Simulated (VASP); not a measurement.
# W (Pm-3m) in VASP: further runs, part 2 of 2

VASP 6.6.1. Earlier steps stand in the parts before.

## 3. Single point, LDA (17.48 Å³/atom)

This run uses another cell than the first one, of 17.48 Å³/atom.

The input, INCAR:

```
ALGO = Normal
EDIFF = 1E-6
ENCUT = 500
GGA_COMPAT = F
ISIF = 2
ISMEAR = -1
LASPH = T
LCHARG = F
LREAL = F
LWAVE = F
NBANDS = 13
NELM = 120
PREC = Accurate
SIGMA = 0.08
```

The input, KPOINTS:

```
k-points
0
Gamma
  15 15 15
```

The input, POSCAR:

```
W
1.0
    2.5954848852      0.0000000000      0.0000000000
    0.0000000000      2.5954848852      0.0000000000
    0.0000000000      0.0000000000      2.5954848852
W
1
Direct
    0.0000000000      0.0000000000      0.0000000000
```

Potentials or basis: VASP PAW LDA potentials, release 64 (W_sv).

Started as:

```bash
cat potpaw_LDA.64/W_sv/POTCAR > POTCAR
mpirun -np 1 vasp_std > vasp.out
```

OUTCAR:

```text
EDIFF = 1E-6
   ENCUT = 500
   ISIF = 2
   ISMEAR = -1
   LASPH = T
   LREAL = F
   NELM = 120
   PREC = Accurate

 ion  position               nearest neighbor table
   1  0.000  0.000  0.000-

  LATTYP: Found a simple cubic cell.
 ALAT       =     2.5954848852

  Lattice vectors:

 A1 = (   2.5954848852,   0.0000000000,   0.0000000000)
 A2 = (   0.0000000000,   2.5954848852,   0.0000000000)
 A3 = (   0.0000000000,   0.0000000000,   2.5954848852)

Analysis of symmetry for initial positions (statically):
=====================================================================
 Subroutine PRICEL returns:
 Original cell was already a primitive cell.

 Routine SETGRP: Setting up the symmetry group for a
 simple cubic supercell.

 Subroutine GETGRP returns: Found 48 space group operations
 (whereof 48 operations were pure point group operations)
 out of a pool of 48 trial point group operations.

The static configuration has the point symmetry O_h .

Analysis of symmetry for dynamics (positions and initial velocities):
=====================================================================
 Subroutine PRICEL returns:
 Original cell was already a primitive cell.

 Routine SETGRP: Setting up the symmetry group for a
[... 158 lines left out ...]

 k-point     1 :       0.0000    0.0000    0.0000
  band No.  band energies     occupation
      1     -63.8138      2.00000
      2     -27.5945      2.00000
      3     -27.5945      2.00000
      4     -27.5945      2.00000
      5       1.1052      2.00000
      6       5.2609      2.00000
      7       5.2609      2.00000
      8      14.7746      0.00000
      9      14.7746      0.00000
     10      14.7746      0.00000
     11      24.9076      0.00000
     12      24.9076      0.00000
     13      24.9076      0.00000
[... 354 lines left out ...]
  band No.  band energies     occupation
      1     -63.6843      2.00000
      2     -28.6640      2.00000
      3     -28.0138      2.00000
      4     -27.4476      2.00000
      5       4.6604      2.00000
      6       6.7859      2.00000
      7       8.4096      2.00000
      8      11.1753      0.00000
      9      11.7392      0.00000
     10      13.5269      0.00000
     11      20.2462      0.00000
     12      24.7627      0.00000
     13      27.2216      0.00000

 [... further k-points ...]
[... 5 lines left out ...]
  --------------------------------------------------------------------------------------
  -------------------------------------------------------------------------------------
  Total        0.1733724      0.1733724      0.1733724     -0.0000000      0.0000000     -0.0000000
  in kB       15.8867445     15.8867445     15.8867445     -0.0000000      0.0000000     -0.0000000
  external PRESSURE =      15.8867445 kB  Pullay stress =       0.0000000 kB

 VOLUME and BASIS-vectors are now :
 -----------------------------------------------------------------------------
  energy-cutoff  :      500.00
  volume of cell :       17.48
      direct lattice vectors                 reciprocal lattice vectors
     2.595484885  0.000000000  0.000000000     0.385284463  0.000000000  0.000000000
     0.000000000  2.595484885  0.000000000     0.000000000  0.385284463  0.000000000
     0.000000000  0.000000000  2.595484885     0.000000000  0.000000000  0.385284463

 POSITION                                       TOTAL-FORCE (eV/Angst)
 -----------------------------------------------------------------------------------
      0.00000      0.00000      0.00000         0.000000      0.000000      0.000000
 -----------------------------------------------------------------------------------
    total drift:                                0.000000      0.000000      0.000000

  FREE ENERGIE OF THE ION-ELECTRON SYSTEM (eV)
  ---------------------------------------------------
  free  energy   TOTEN  =       -12.6450677687 eV

  energy  without entropy=      -12.6193656490  energy(sigma->0) =      -12.63221671
```

OSZICAR:

```text
N       E                     dE             d eps       ncg     rms          rms(c)
DAV:   1     0.868496196778E+02    0.86850E+02   -0.73531E+03  3128   0.117E+03
DAV:   2    -0.113410012861E+02   -0.98191E+02   -0.93985E+02  3495   0.312E+02
DAV:   3    -0.130952381363E+02   -0.17542E+01   -0.17458E+01  3460   0.409E+01
DAV:   4    -0.131040528432E+02   -0.88147E-02   -0.88129E-02  3535   0.317E+00
DAV:   5    -0.131041384856E+02   -0.85642E-04   -0.85643E-04  3495   0.299E-01    0.190E+01
DAV:   6    -0.127370109964E+02    0.36713E+00   -0.31443E-01  3190   0.681E+00    0.804E+00
DAV:   7    -0.126495082406E+02    0.87503E-01   -0.13738E-01  3350   0.426E+00    0.521E-01
DAV:   8    -0.126450660091E+02    0.44422E-02   -0.48350E-03  3280   0.915E-01    0.317E-02
DAV:   9    -0.126450653983E+02    0.61080E-06   -0.66634E-05  3630   0.970E-02    0.378E-02
DAV:  10    -0.126450677067E+02   -0.23084E-05   -0.84323E-06  3455   0.346E-02    0.544E-03
DAV:  11    -0.126450677687E+02   -0.62013E-07   -0.15071E-07  1790   0.431E-03
   1 F= -.12645068E+02 E0= -.12632217E+02  d E =-.257021E-01
```

Wall time 8.6 s (1 thread of Intel Xeon 8481C, shared host); peak memory 0.14 GiB.

Results:

```
Free energy            : -12.6451 eV
Pressure               : 1.6 GPa
Band gap on the k mesh : zero (bands 7 and 8 overlap by 2.86 eV)
```

Caveat: spin-orbit coupling is left out, which moves the levels of the heavy elements.

## 4. Single point, LDA (11.89 Å³/atom)

This run uses another cell than the first one, of 11.89 Å³/atom.

The input, INCAR:

```
PREC = Accurate ; ENCUT = 500
EDIFF = 1E-6 ; ISMEAR = -1
SIGMA = 0.08 ; LREAL = False
LASPH = True ; NELM = 120
ALGO = Normal ; ISIF = 2
LWAVE = False ; LCHARG = False
GGA = CA ; NBANDS = 13
GGA_COMPAT = False
```

The input, KPOINTS:

```
regular mesh
0
Gamma
  15 15 15
```

The input, POSCAR:

```
W
1.0
    2.2823809914      0.0000000000      0.0000000000
    0.0000000000      2.2823809914      0.0000000000
    0.0000000000      0.0000000000      2.2823809914
W
1
Direct
    0.0000000000      0.0000000000      0.0000000000
```

Potentials or basis: VASP PAW LDA potentials, release 64 (W_sv).

Started as:

```bash
cat potpaw_LDA.64/W_sv/POTCAR > POTCAR
mpirun -np 1 vasp_std > vasp.out
```

OUTCAR:

```text
PREC = Accurate
   ENCUT = 500
   EDIFF = 1E-6
   ISMEAR = -1
   LREAL = False
   LASPH = True
   NELM = 120
   ISIF = 2
   GGA = CA

 ion  position               nearest neighbor table
   1  0.000  0.000  0.000-

  LATTYP: Found a simple cubic cell.
 ALAT       =     2.2823809914

  Lattice vectors:

 A1 = (   2.2823809914,   0.0000000000,   0.0000000000)
 A2 = (   0.0000000000,   2.2823809914,   0.0000000000)
[... 552 lines left out ...]
      2     -23.7840      2.00000
      3     -21.9053      2.00000
      4     -20.1665      2.00000
      5       9.5368      2.00000
      6      11.2835      2.00000
      7      14.3120      2.00000
      8      18.5996      0.00000
      9      18.7384      0.00000
     10      21.7460      0.00000
     11      29.7189      0.00000
     12      35.0045      0.00000
     13      36.5165      0.00000

 [... further k-points ...]
[... 5 lines left out ...]
  --------------------------------------------------------------------------------------
  -------------------------------------------------------------------------------------
  Total       15.5577811     15.5577811     15.5577811      0.0000000      0.0000000     -0.0000000
  in kB     2096.4949229   2096.4949229   2096.4949229      0.0000000      0.0000000     -0.0000000
  external PRESSURE =    2096.4949229 kB  Pullay stress =       0.0000000 kB

 VOLUME and BASIS-vectors are now :
 -----------------------------------------------------------------------------
  energy-cutoff  :      500.00
  volume of cell :       11.89
      direct lattice vectors                 reciprocal lattice vectors
     2.282380991  0.000000000  0.000000000     0.438138945  0.000000000  0.000000000
     0.000000000  2.282380991  0.000000000     0.000000000  0.438138945  0.000000000
     0.000000000  0.000000000  2.282380991     0.000000000  0.000000000  0.438138945

 POSITION                                       TOTAL-FORCE (eV/Angst)
 -----------------------------------------------------------------------------------
      0.00000      0.00000      0.00000         0.000000      0.000000      0.000000
 -----------------------------------------------------------------------------------
    total drift:                                0.000000      0.000000      0.000000

  FREE ENERGIE OF THE ION-ELECTRON SYSTEM (eV)
  ---------------------------------------------------
  free  energy   TOTEN  =        -9.9817035059 eV

  energy  without entropy=       -9.9635147324  energy(sigma->0) =       -9.97260912
```

stdout:

```text
POSCAR found type information on POSCAR W
 POSCAR found :  1 types and       1 ions
 scaLAPACK will be used
 LDA part: xc-table for (Slater(with rela. corr.)+CA(PZ))
 , standard interpolation
 POSCAR, INCAR and KPOINTS ok, starting setup
 FFT: planning ... GRIDC
 FFT: planning ... GRID_SOFT
 FFT: planning ... GRID
 WAVECAR not read
 entering main loop
```

Run time: 15 s. Hardware: 1 thread of Intel Xeon 8481C, shared host; peak memory 0.13 GiB.

Results:

- Free energy: -9.9817 eV
- Pressure: 209.6 GPa
- Band gap on the k mesh: zero (bands 7 and 8 overlap by 4.50 eV)

Levels at points of the mesh, in eV from the Fermi level:
```tsv
k point	band 4	band 5	band 6	band 7	band 8	band 9	band 10	band 11
(0.00, 0.00, 0.00)	-36.74	-10.67	-7.53	-7.53	7.97	7.97	7.97	18.93
```

Caveat: the cell stands under pressure; spin-orbit coupling is left out, which moves the levels of the heavy elements.
